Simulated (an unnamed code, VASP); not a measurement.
## Zr in VASP and in the unnamed code

Contents of INCAR:

```
SYSTEM = Zr
ALGO = Fast
EDIFF = 1E-7
ENCUT = 520
GGA = PE
ISIF = 2
ISMEAR = 0
LASPH = .True.
LCHARG = .False.
LREAL = .False.
LWAVE = .False.
NBANDS = 19
NELM = 60
PREC = Accurate
SIGMA = 0.15
```

KPOINTS

```
k-points
0
Gamma
  18 18 10
  0 0 0
```

POSCAR

```
Zr
1.0
    3.3612781514      0.0000000000      0.0000000000
   -1.6806390757      2.6870328631      0.0000000000
    0.0000000000      0.0000000000      5.1470000000
Zr
2
Direct
    0.3333333333      0.6666666667      0.2500000000
    0.6666666667      0.3333333333      0.7500000000
```

Input for the unnamed code:

```yaml
crystal:
  lattice:
    - [3.3612781514, 0.0, 0.0]
    - [-1.6806390757, 2.6870328631, 0.0]
    - [0.0, 0.0, 5.147]
  atoms:
    - { symbol: Zr, position: [0.3333333333, 0.6666666667, 0.25] }
    - { symbol: Zr, position: [0.6666666667, 0.3333333333, 0.75] }
basis:
  ecutwfc: 420
kpoints:
  mp_grid: { grid: [18, 18, 10] }
hamiltonian:
  xc: pbe
scf:
  occupations: { method: gaussian, width: 0.15 }
output:
  forces: true
  stress: true
  eigenvalues: true
```

Change from the starting cell: strain +0.0400 x Voigt [1, -1, 0, 0, 0, 0], atoms carried along.

Alike in both runs: task single point; functional PBE; k mesh 18 × 18 × 10; occupations gaussian, width 0.15 eV; no spin polarisation.

|  | VASP | unnamed code |
| --- | --- | --- |
| version | VASP 6.6.1 | unnamed code |
| potentials or method | VASP PAW PBE potentials, release 64 (Zr_sv) | scalar-relativistic, plane waves, PAW |
| plane-wave cutoff (eV) | 520 | 420 |
| valence electrons in the cell | 24 | 24 |

VASP gave:

| Property | Result |
| --- | --- |
| gap on the k mesh at the Fermi level (eV) | none |
| pressure (GPa) | 0.6 |
| traceless stress, the component that is largest in VASP (GPa) | 3.35 |
| rms of the force components (eV/Å) | 0.101 |

**Question.** What did the unnamed code give for the same quantities?

**Answer.** gap on the k mesh at the Fermi level (eV): none; pressure (GPa): 0.6; traceless stress, the component that is largest in VASP (GPa): 3.34; rms of the force components (eV/Å): 0.102.

Atom by atom the forces differ by 0.000 eV/Å (rms over components). A gap of «none» marks a metal or a gap that the smearing closes. The functional is the same, so the differences come from potentials, cutoffs and numerics.

Run times:

|  | VASP | unnamed code |
| --- | --- | --- |
| wall time | not given | 24 s |
| run on | 1 core | 1 thread |
| processor | Intel Xeon 6975P-C (Granite Rapids) | Arm Neoverse V1 |
| launch command | `mpirun -np 1 vasp_std > vasp.out` | `dft run input.yaml --threads 1 --pin off --max-ram 2560MiB --backend cpu --events-out ev --progress --plain --runs-dir out` |

Each run was timed once on a shared host, so it is rough. A run may also have computed things that aren't shown. The unnamed code was a development build. These times show the scale of the cost.
